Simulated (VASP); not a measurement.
Here is a VASP 6.6.1 calculation.

INCAR

```
PREC = Accurate
ENCUT = 400
EDIFF = 1E-6
ISMEAR = -1
SIGMA = 0.01
LREAL = Auto
LASPH = T
NELM = 200
ALGO = Normal
ISIF = 2
LWAVE = F
LCHARG = F
ISPIN = 2
MAGMOM = 0 0 0 0 0 0 0 0 0 0 0 0 0 0 0 0 0.05 0.03 0.04 0.05 0.04 0.03 0.04 0.05 0.04 0.04 0.04 0.04 0.05 0.04 0.04 0.05
LORBIT = 11
NUPDOWN = 1.0
GGA = PE
NBANDS = 170
NELECT = 287.0
GGA_COMPAT = F
```

The input KPOINTS:

```
Automatic mesh
0
Gamma
  1 1 1
```

The input POSCAR:

```
In15GaP16
1.0
   -5.9082634705      5.9082634705     -5.9082634705
    5.9082634705      5.9082634705      5.9082634705
    5.9082634705     -5.9082634705     -5.9082634705
In Ga P
15 1 16
Direct
    0.0058644693      0.0040728026      0.0056589025
    0.0030247784      0.2517273361      0.7470534718
    0.0012111030      0.4963800955      0.4976025915
    0.0032921311      0.7552273058      0.2534456485
    0.2516471954      0.0043365336      0.7472694872
    0.2489658901      0.4983250324      0.2521086311
    0.2532832632      0.7508883597      0.0006107430
    0.4980558844      0.0035460856      0.5002977466
    0.4978723349      0.2508396788      0.2522199365
    0.4976823730      0.4978270282     -0.0046374226
    0.4991700885      0.7445234919      0.7459010333
    0.7562315353      0.0023423167      0.2530685006
    0.7506922341      0.2517918664     -0.0008865254
    0.7453202600      0.4969831806      0.7461539388
    0.7501838740      0.7496912896      0.4998749715
    0.2486780205      0.2499332335      0.4987324272
   -0.0005973957      0.0017967028      0.7519177028
    0.0144211316      0.2506130953      0.4996147758
    0.0002515815      0.5025804122      0.2501353110
   -0.0039988331      0.7484202327     -0.0018532843
    0.2497707917      0.0154282610      0.4994332336
    0.2502974843      0.2515587899      0.2648665593
    0.2493858627      0.4996144381      0.0013909930
    0.2476081440      0.7520107193      0.7479036503
    0.5023162565      0.0020953257      0.2508316521
    0.4990864755      0.2508487935      0.0018861374
    0.4839788052      0.4851000083      0.7347680267
    0.4982322700      0.7522394109      0.4983770402
    0.7464638335     -0.0018369858     -0.0021839456
    0.7514761420      0.2503400530      0.7488176372
    0.7514417563      0.5000463870      0.4997134014
    0.7478942583      0.7485169392      0.2472411249
```

Potentials or basis: VASP PAW PBE potentials, release 64 (In_d, Ga_d, P).

Run with:

```console
$ cat potpaw_PBE.64/In_d/POTCAR potpaw_PBE.64/Ga_d/POTCAR potpaw_PBE.64/P/POTCAR > POTCAR
$ mpirun -np 1 vasp_gam > vasp.out
```

**Question.** Predict the largest force.

**Answer.** 0.188 eV/Å.

Forces on the atoms (eV/Å):
```
In   0.030 -0.153  0.106
In  -0.051 -0.025 -0.102
In   0.065  0.099 -0.095
In  -0.061  0.073  0.068
In   0.031 -0.086 -0.004
In  -0.072  0.092 -0.087
In   0.065 -0.050  0.140
In  -0.078  0.076 -0.015
In  -0.033  0.049 -0.080
In  -0.050  0.038 -0.015
In   0.124 -0.049  0.093
In  -0.047  0.040  0.087
In  -0.062 -0.074 -0.073
In   0.048  0.020 -0.036
In   0.005  0.077  0.010
Ga  -0.045  0.102 -0.121
P   -0.028  0.023  0.002
P    0.038 -0.065  0.072
P    0.053 -0.067  0.104
P   -0.068  0.072 -0.094
P    0.034 -0.056  0.033
P    0.035 -0.017  0.065
P    0.060 -0.027  0.025
P   -0.070  0.034 -0.071
P   -0.003 -0.033 -0.019
P    0.000  0.012  0.020
P    0.004 -0.009 -0.015
P    0.005 -0.027 -0.022
P   -0.026  0.092 -0.056
P    0.046 -0.023  0.042
P    0.003 -0.048  0.064
P    0.047 -0.091 -0.023
```

Caveat: the k points lie up to 0.75 Å⁻¹ apart; the cell carries a net charge on a neutralising background, which shifts energy and pressure; the cell is charged against a uniform background, so pressure and absolute levels hang on convention; spin-orbit coupling is left out, which moves the levels of the heavy elements; the total moment is fixed, so each spin has its own Fermi level and the state may be an excited one.

Run time: the PBE single point behind this (32 atoms in its input) took 14 min on one MPI rank of virtual AMD Turin. The host was shared with other jobs, which can slow a run.
